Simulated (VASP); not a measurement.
# MoS2 (R3m) in VASP: single point with LDA

Aim: the single point of MoS2 with LDA.

Program: VASP 6.6.1. These are calculated values, not measurements. Logs are shortened: lines on timing, memory, paths and dates and some standing lists are left out, and cuts for length are marked.

## Step 1: The cell of the first run

The structure is trigonal, space group R3m (No. 160). The conventional cell has a = 3.184 Å, b = 3.184 Å, c = 19.446 Å, α = 90.00°, β = 90.00°, γ = 120.00°. Within 3.2 Å of Mo (site symmetry 3m) lie 6 S at 2.40 Å and 6 Mo at 3.18 Å. S (site symmetry 3m) has 3 Mo at 2.40 Å and 7 S at 3.07 to 3.18 Å within 3.2 Å. Within 3.2 Å of S (site symmetry 3m) lie 3 Mo at 2.40 Å and 7 S at 3.07 to 3.18 Å.

## Step 2: Single point, LDA

The input, INCAR:

```
SYSTEM = MoS2
PREC = Accurate
ENCUT = 500
EDIFF = 1E-6
ISMEAR = 0
SIGMA = 0.02
LREAL = .FALSE.
LASPH = .TRUE.
NELM = 120
ALGO = Normal
ISIF = 2
LWAVE = .FALSE.
LCHARG = .FALSE.
GGA = CA
NBANDS = 20
GGA_COMPAT = .FALSE.
```

The input, KPOINTS:

```
Automatic mesh
0
G
  12 12 12
  0 0 0
```

The input, POSCAR:

```
MoS2
1.0
    1.5921519175      0.9192293398      6.4820983798
   -1.5921519175      0.9192293398      6.4820983798
    0.0000000000     -1.8384586746      6.4820983805
Mo S
1 2
Direct
    0.0002258198      0.0002258198      0.0002258198
    0.5879434994      0.5879434994      0.5879434994
    0.7458296808      0.7458296808      0.7458296808
```

Potentials or basis: VASP PAW LDA potentials, release 64 (Mo_sv, S).

Launch:

```sh
$ cat potpaw_LDA.64/Mo_sv/POTCAR potpaw_LDA.64/S/POTCAR > POTCAR
$ mpirun -np 1 vasp_std > vasp.out
```

OUTCAR:

```text
SYSTEM = MoS2
   PREC = Accurate
   ENCUT = 500
   EDIFF = 1E-6
   ISMEAR = 0
   LREAL = .FALSE.
   LASPH = .TRUE.
   NELM = 120
   ISIF = 2
   GGA = CA

 ion  position               nearest neighbor table
   1  0.000  0.000  0.000-   3 2.40   3 2.40   3 2.40   2 2.40   2 2.40   2 2.40
   2  0.588  0.588  0.588-   1 2.40   1 2.40   1 2.40
   3  0.746  0.746  0.746-   1 2.40   1 2.40   1 2.40

  LATTYP: Found a trigonal (rhomboedric) cell.
 ALAT       =     6.7377688973
 COS(alpha) =     0.8883222173

  Lattice vectors:

 A1 = (   1.5921519175,   0.9192293398,   6.4820983798)
 A2 = (  -1.5921519175,   0.9192293398,   6.4820983798)
 A3 = (   0.0000000000,  -1.8384586746,   6.4820983805)

Analysis of symmetry for initial positions (statically):
=====================================================================
 Subroutine PRICEL returns:
 Original cell was already a primitive cell.

 Routine SETGRP: Setting up the symmetry group for a
 trigonal (rhombohedral) supercell.

 Subroutine GETGRP returns: Found  6 space group operations
 (whereof  6 operations were pure point group operations)
 out of a pool of 12 trial point group operations.

The static configuration has the point symmetry C_3v.

Analysis of symmetry for dynamics (positions and initial velocities):
=====================================================================
 Subroutine PRICEL returns:
 Original cell was already a primitive cell.

 Routine SETGRP: Setting up the symmetry group for a
 trigonal (rhombohedral) supercell.

 Subroutine GETGRP returns: Found  6 space group operations
 (whereof  6 operations were pure point group operations)
 out of a pool of 12 trial point group operations.

The dynamic configuration has the point symmetry C_3v.

 Subroutine INISYM returns: Found  6 space group operations
 (whereof  6 operations are pure point group operations),
 and found     1 'primitive' translations

----------------------------------------------------------------------------------------

                                     Primitive cell

  volume of cell :      56.9214

  direct lattice vectors                    reciprocal lattice vectors
     1.592151918  0.919229340  6.482098380     0.314040384  0.181311300  0.051423677
    -1.592151918  0.919229340  6.482098380    -0.314040384  0.181311300  0.051423677
     0.000000000 -1.838458675  6.482098381     0.000000000 -0.362622601  0.051423677

  length of vectors
     6.737768897  6.737768897  6.737768897     0.366250659  0.366250659  0.366250659

  position of ions in fractional coordinates (direct lattice)
     0.000225820  0.000225820  0.000225820
     0.587943499  0.587943499  0.587943499
     0.745829681  0.745829681  0.745829681

  ion indices of the primitive-cell ions
   primitive index   ion index
                 1           1
                 2           2
                 3           3

----------------------------------------------------------------------------------------

 KPOINTS: Automatic mesh

Automatic generation of k-mesh.
 Grid dimensions read from file:
 generate k-points for:   12   12   12

 Generating k-lattice:

  Cartesian coordinates                     Fractional coordinates (reciprocal lattice)
     0.026170032  0.015109275  0.004285306     0.083333333 -0.000000000 -0.000000000
    -0.026170032  0.015109275  0.004285306    -0.000000000  0.083333333 -0.000000000
     0.000000000 -0.030218550  0.004285306    -0.000000000 -0.000000000  0.083333333

  Length of vectors
     0.030520888  0.030520888  0.030520888

  Shift w.r.t. Gamma in fractional coordinates (k-lattice)
     0.000000000  0.000000000  0.000000000

 Subroutine IBZKPT returns following result:
 ===========================================

 Found    189 irreducible k-points:

 Following reciprocal coordinates:
            Coordinates               Weight
  0.000000  0.000000  0.000000      1.000000
  0.083333 -0.000000 -0.000000      6.000000
  0.166667 -0.000000 -0.000000      6.000000
  0.250000 -0.000000  0.000000      6.000000
  0.333333 -0.000000  0.000000      6.000000
  0.416667 -0.000000  0.000000      6.000000
[... 16 lines left out ...]
  0.500000  0.166667 -0.000000     12.000000
 -0.416667  0.166667  0.000000     12.000000
 [... further k-points ...]
   k-points           NKPTS =    189   k-points in BZ     NKDIM =    189   number of bands    NBANDS=     20
   number of dos      NEDOS =    301   number of ions     NIONS =      3
   total plane-waves  NPLWV = 125000
   dimension x,y,z NGX =    50 NGY =   50 NGZ =   50
   dimension x,y,z NGXF=   100 NGYF=  100 NGZF=  100
   ions per type =               1   2
   NGX,Y,Z   is equivalent  to a cutoff of  12.34, 12.34, 12.34 a.u.
   NGXF,Y,Z  is equivalent  to a cutoff of  24.67, 24.67, 24.67 a.u.
 SYSTEM =  MoS2
   PREC   = accura    normal or accurate (medium, high low for compatibility)
   ISTART =      0    job   : 0-new  1-cont  2-samecut
   ICHARG =      2    charge: 1-file 2-atom 10-const
   ISPIN  =      1    spin polarized calculation?
   LNONCOLLINEAR =      F non collinear calculations
   LSORBIT =      F    spin-orbit coupling
   LASPH  =      T    aspherical Exc in radial PAW
   ENCUT  =  500.0 eV  36.75 Ry    6.06 a.u.  12.28 12.28 12.28*2*pi/ulx,y,z
   NELM   =    120;   NELMIN=  2; NELMDL= -5     # of ELM steps
   EDIFF  = 0.1E-05   stopping-criterion for ELM
   LREAL  =      F    real-space projection
   EDIFFG = 0.1E-04   stopping-criterion for IOM
   NSW    =      0    number of steps for IOM
   IBRION =     -1    ionic relax: 0-MD 1-quasi-New 2-CG
   NFREE  =      0    steps in history (QN), initial steepest desc. (CG)
   ISIF   =      2    stress and relaxation
   ISYM   =      2    0-nonsym 1-usesym 2-fastsym
   POTIM  = 0.5000    time-step for ionic-motion
   TEBEG  =    0.0;   TEEND  =   0.0 temperature during run
   PSTRESS=    0.0 pullay stress
   NELECT =      26.0000    total number of electrons
   NUPDOWN=      -1.0000    fix difference up-down
   EMIN   =  10.00;   EMAX   =-10.00  energy-range for DOS
   EFERMI =   0.00;   METHOD = LEGACY
   ISMEAR =     0;   SIGMA  =   0.02  broadening in eV -4-tet -1-fermi 0-gaus
   EFERMI_NEDOS =   21; number of points for ismear=-14 and -15
   IALGO  =     38    algorithm
   IMIX   =      4    mixing-type and parameters
     AMIX     =   0.40;   BMIX     =  1.00
     AMIX_MAG =   1.60;   BMIX_MAG =  1.00
  volume/ion in A,a.u.               =      18.97       128.04
  Fermi-wavevector in a.u.,A,eV,Ry     =   1.260785  2.382537 21.627516  1.589578
  Thomas-Fermi vector in A             =   2.394277
   LORBIT       =      0    0 simple, 1 ext, 2 COOP (PROOUT), +10 PAW based schemes
   GGA     = CA    functional components
   LHFCALC =     F    Hartree Fock is set to
   AEXX    =    0.0000 exact exchange contribution
   IVDW    =     0    specifies the selected vdW correction
   LEPSILON=     F    determine dielectric tensor
   LRPA    =     F    only Hartree local field effects (RPA)
 non-spin polarized calculation
 Gauss-broadening in eV      SIGMA  =   0.02
  energy-cutoff  :      500.00
  volume of cell :       56.92
 maximum number of plane-waves:      1464
 NGX is ok and might be reduce to    50

 number of electron      25.9999998 magnetization

 Free energy of the ion-electron system (eV)
  ---------------------------------------------------
  ext. energy  EPLUGINS =         0.00000000
  ---------------------------------------------------
  free energy    TOTEN  =       -24.41256810 eV

  energy without entropy =      -24.41256810  energy(sigma->0) =      -24.41256810

 E-fermi :   6.6246     XC(G=0): -10.6965

 val. band max:        6.5299645113   @ k =   0.5000   0.5000   0.5000
 cond. band min:       7.4845815740   @ k =  -0.1667   0.5000   0.1667
 fundamental gap:      0.9546170627
 Fermi energy:         6.6245724587

 k-point     1 :       0.0000    0.0000    0.0000
  band No.  band energies     occupation
      1     -54.5790      2.00000
      2     -28.9289      2.00000
      3     -28.7150      2.00000
      4     -28.7150      2.00000
      5      -8.2392      2.00000
      6      -6.6510      2.00000
[... 12 lines left out ...]
     19      14.0230      0.00000
     20      14.7394      0.00000

 k-point     2 :       0.0833   -0.0000   -0.0000
  band No.  band energies     occupation
      1     -54.5764      2.00000
      2     -28.9237      2.00000
      3     -28.7415      2.00000
      4     -28.7210      2.00000
      5      -8.1338      2.00000
      6      -6.6166      2.00000
[... 12 lines left out ...]
     19      14.1669      0.00000
     20      15.2023      0.00000

 k-point     3 :       0.1667   -0.0000   -0.0000
  band No.  band energies     occupation
      1     -54.5693      2.00000
      2     -28.9096      2.00000
      3     -28.8132      2.00000
      4     -28.7373      2.00000
      5      -7.8339      2.00000
      6      -6.5187      2.00000
[... 12 lines left out ...]
     19      14.5892      0.00000
     20      15.7272      0.00000

 k-point     4 :       0.2500   -0.0000    0.0000
  band No.  band energies     occupation
      1     -54.5596      2.00000
      2     -28.9098      2.00000
      3     -28.8902      2.00000
      4     -28.7596      2.00000
      5      -7.3899      2.00000
      6      -6.3746      2.00000
[... 12 lines left out ...]
     19      14.8330      0.00000
     20      15.1951      0.00000

 k-point     5 :       0.3333   -0.0000    0.0000
  band No.  band energies     occupation
      1     -54.5498      2.00000
      2     -29.0050      2.00000
      3     -28.8707      2.00000
      4     -28.7817      2.00000
      5      -6.8912      2.00000
      6      -6.2162      2.00000
[... 12 lines left out ...]
     19      13.7055      0.00000
     20      14.3955      0.00000

 k-point     6 :       0.4167   -0.0000    0.0000
  band No.  band energies     occupation
      1     -54.5427      2.00000
      2     -29.0739      2.00000
      3     -28.8564      2.00000
      4     -28.7978      2.00000
      5      -6.4752      2.00000
      6      -6.0898      2.00000
[... 12 lines left out ...]
     19      13.4966      0.00000
     20      14.0038      0.00000

 k-point     7 :       0.5000   -0.0000    0.0000
  band No.  band energies     occupation
      1     -54.5401      2.00000
      2     -29.0989      2.00000
      3     -28.8511      2.00000
      4     -28.8037      2.00000
      5      -6.3076      2.00000
      6      -6.0415      2.00000
[... 12 lines left out ...]
     19      13.4995      0.00000
     20      13.9114      0.00000
[... 277 lines left out ...]
 k-point    20 :       0.2500    0.1667    0.0000
  band No.  band energies     occupation
      1     -54.5631      2.00000
      2     -28.8973      2.00000
      3     -28.8699      2.00000
      4     -28.7562      2.00000
      5      -7.5445      2.00000
      6      -6.4498      2.00000
[... 12 lines left out ...]
     19      15.0418      0.00000
     20      15.4100      0.00000

 k-point    21 :       0.3333    0.1667    0.0000
  band No.  band energies     occupation
      1     -54.5547      2.00000
      2     -28.9396      2.00000
      3     -28.8804      2.00000
      4     -28.7892      2.00000
      5      -7.1353      2.00000
      6      -6.3160      2.00000
[... 12 lines left out ...]
     19      14.9131      0.00000
     20      15.4447      0.00000

 k-point    22 :       0.4167    0.1667    0.0000
  band No.  band energies     occupation
      1     -54.5462      2.00000
      2     -29.0049      2.00000
      3     -28.8636      2.00000
      4     -28.8256      2.00000
      5      -6.6841      2.00000
      6      -6.1619      2.00000
[... 12 lines left out ...]
     19      14.3685      0.00000
     20      15.2170      0.00000

 k-point    23 :       0.5000    0.1667   -0.0000
  band No.  band energies     occupation
      1     -54.5401      2.00000
      2     -29.0511      2.00000
      3     -28.8534      2.00000
      4     -28.8512      2.00000
      5      -6.3187      2.00000
      6      -6.0324      2.00000
[... 12 lines left out ...]
     19      14.5298      0.00000
     20      15.1205      0.00000

 k-point    24 :      -0.4167    0.1667    0.0000
  band No.  band energies     occupation
      1     -54.5378      2.00000
      2     -29.0677      2.00000
      3     -28.8638      2.00000
      4     -28.8466      2.00000
      5      -6.1795      2.00000
      6      -5.9765      2.00000
[... 12 lines left out ...]
     19      14.7951      0.00000
     20      15.1249      0.00000

 [... further k-points ...]

------------------------ aborting loop because EDIFF is reached ----------------------------------------

  FORCE on cell =-STRESS in cart. coord.  units (eV):
  Direction    XX          YY          ZZ          XY          YZ          ZX
  --------------------------------------------------------------------------------------
  -------------------------------------------------------------------------------------
  Total       -1.8738076     -1.8738076     -0.5411853      0.0000000      0.0000000      0.0000000
  in kB      -52.7424533    -52.7424533    -15.2328545      0.0000000      0.0000000      0.0000000
  external PRESSURE =     -40.2392537 kB  Pullay stress =       0.0000000 kB

 VOLUME and BASIS-vectors are now :
 -----------------------------------------------------------------------------
  energy-cutoff  :      500.00
  volume of cell :       56.92
      direct lattice vectors                 reciprocal lattice vectors
     1.592151918  0.919229340  6.482098380     0.314040384  0.181311300  0.051423677
    -1.592151918  0.919229340  6.482098380    -0.314040384  0.181311300  0.051423677
     0.000000000 -1.838458675  6.482098381     0.000000000 -0.362622601  0.051423677

 POSITION                                       TOTAL-FORCE (eV/Angst)
 -----------------------------------------------------------------------------------
      0.00000      0.00000      0.00439         0.000000     -0.000000     -0.000058
      0.00000      0.00000     11.43332         0.000000     -0.000000     -0.016264
      0.00000      0.00000     14.50362         0.000000      0.000000      0.016322
 -----------------------------------------------------------------------------------
    total drift:                                0.000000      0.000000      0.000022

  FREE ENERGIE OF THE ION-ELECTRON SYSTEM (eV)
  ---------------------------------------------------
  free  energy   TOTEN  =       -24.4125681024 eV

  energy  without entropy=      -24.4125681024  energy(sigma->0) =      -24.41256810
```

Wall time 8 min (1 thread of Intel Xeon (Emerald Rapids), shared host); peak memory 0.4 GiB.

Results:

```
Free energy            : -24.4126 eV
Pressure               : -4.0 GPa
Largest force          : 0.016 eV/Å
Band gap on the k mesh : 0.95 eV (least direct gap 1.63 eV)
```

Forces in eV/Å, atoms in the order of the input:
```
Mo   0.000  0.000  0.000
S    0.000  0.000 -0.016
S    0.000  0.000  0.016
```

Stress tensor (GPa, compression positive):
```
-5.27  0.00  0.00
 0.00 -5.27  0.00
 0.00  0.00 -1.52
```

Levels at points of the mesh, in eV from the valence-band top:
```tsv
k point	band 10	band 11	band 12	band 13	band 14	band 15	band 16	band 17
(0.00, 0.00, 0.00)	-2.24	-2.24	-1.43	-0.94	2.13	2.13	2.51	2.51
(0.50, 0.00, 0.00)	-3.91	-2.22	-1.61	-1.32	1.60	2.07	3.44	3.69
(0.50, 0.50, 0.00)	-3.87	-2.60	-1.69	-1.19	1.58	2.16	3.09	3.92
(0.50, 0.50, 0.50)	-3.08	-2.23	-2.23	0.00	2.17	2.17	2.45	2.45
```

Caveat: the cell stands under tension. A k mesh can miss the band edges.
